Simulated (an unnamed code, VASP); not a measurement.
Given: the input of a run of VASP 6.6.1 on YN.

File INCAR:

```
PREC = Accurate
ENCUT = 600
EDIFF = 1E-6
ISMEAR = -1
SIGMA = 0.05
LREAL = False
LASPH = True
NELM = 120
ALGO = Normal
ISIF = 2
LWAVE = False
LCHARG = False
GGA = PS
NBANDS = 15
GGA_COMPAT = False
```

The input KPOINTS:

```
Automatic mesh
0
Gamma
  9 9 9
```

POSCAR

```
YN
1.0
    0.0000000000      2.4863258675      2.4863258675
    2.4863258675      0.0000000000      2.4863258675
    2.4863258675      2.4863258675      0.0000000000
Y N
1 1
Direct
    0.0000000000      0.0000000000      0.0000000000
    0.5000000000      0.5000000000      0.5000000000
```

Potentials or basis: VASP PAW PBE potentials, release 64 (Y_sv, N).

The run is started by

```bash
$ cat potpaw_PBE.64/Y_sv/POTCAR potpaw_PBE.64/N/POTCAR > POTCAR
$ mpirun -np 1 vasp_std > vasp.out
```

Translate it to the unnamed code. Potentials there: all-electron LAPW, scalar-relativistic.

As run (the cutoff follows the program's own potentials):

File input.yaml:

```yaml
crystal:
  lattice:
    - [0.0, 2.4863258675, 2.4863258675]
    - [2.4863258675, 0.0, 2.4863258675]
    - [2.4863258675, 2.4863258675, 0.0]
  atoms:
    - { symbol: "Y", position: [0.0, 0.0, 0.0] }
    - { symbol: "N", position: [0.5, 0.5, 0.5] }
kpoints:
  mp_grid: { grid: [9, 9, 9] }
scf:
  occupations: { method: fermi_dirac, width: 0.05 }
hamiltonian:
  xc: pbesol
  pseudopotentials: { kind: all_electron, lapw: { basis_error: 0.001 } }
output:
  forces: true
  stress: true
  eigenvalues: true
```

Potentials or basis: all-electron LAPW, scalar-relativistic.

The run is started by

```sh
$ dft run input.yaml --threads 1 --pin off --max-ram 3072MiB --backend cpu --events-out ev --progress --plain --runs-dir out
```

Both were run:

|  | VASP | unnamed code | unnamed code less VASP |
| --- | --- | --- | --- |
| gap on the k mesh at the Fermi level (eV) | 0.25 | 0.25 | +0.002 |
| least direct gap on the mesh (eV) | 0.70 | 0.70 | +0.002 |
| pressure (GPa) | -10.6 | -10.4 | +0.20 |

VASP's potentials were made for PBE, not for PBEsol. The unnamed code ran all-electron here, and VASP with PAW potentials.

Cost of the runs:

- unnamed code: 7 s of wall time on 1 thread of an AMD EPYC 7R43 (Zen 3), started by `dft run input.yaml --threads 1 --pin off --max-ram 3072MiB --backend cpu --events-out ev --progress --plain --runs-dir out`.

Each run was timed once on a shared host, so it is rough. A run may also have computed things that aren't shown. The unnamed code was a development build.
